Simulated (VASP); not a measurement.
Set up this calculation in VASP 6.6.1, as the native input.

| Quantity | Value |
| --- | --- |
| Task | electric field gradients |
| Functional | PBE |
| Potentials or basis | VASP PAW PBE potentials, release 64 (Cl) |
| Cutoff | 520 eV |
| k mesh | 14 × 14 × 14 |
| Occupations | fermi-dirac, width 0.08 eV |
| Spin | no spin polarisation |
| Dipole correction | no |
| Further INCAR settings | ALGO = Normal; EDIFF = 1e-08; NBANDS = 14 |

The structure of Cl lies in POSCAR:

```
Cl
1.0
    0.0000000000      3.2358498239      3.2358498239
    3.2358498239      0.0000000000      3.2358498239
    3.2358498239      3.2358498239      0.0000000000
Cl
2
Direct
    0.0000000000      0.0000000000      0.0000000000
    0.2500000000      0.2500000000      0.2500000000
```

One way to write it, as run:

INCAR

```
  PREC = Accurate
  ENCUT = 520
  EDIFF = 1E-8
  ISMEAR = -1
  SIGMA = 0.08
  LREAL = F
  LASPH = T
  NELM = 100
  ALGO = Normal
  ISIF = 2
  LWAVE = F
  LCHARG = F
  GGA = PE
  LEFG = T
  NBANDS = 14
```

KPOINTS

```
regular mesh
0
Gamma
  14 14 14
```

Potentials or basis: VASP PAW PBE potentials, release 64 (Cl).

Command:

```bash
$ cat potpaw_PBE.64/Cl/POTCAR > POTCAR
$ mpirun -np 1 vasp_std > vasp.out
```

Results of the run:

The pressure is 0.0 GPa and the band gap on the k mesh is zero (bands 7 and 8 overlap by 1.16 eV). The largest electric field gradient by atom is under 0.05 V/Å² on every atom.

Wall time 68 s on 1 thread of Intel(R) Xeon(R) Platinum 8259CL CPU @ 2.50GHz (Skylake/Cascade Lake) (shared host), peak memory 0.23 GiB.
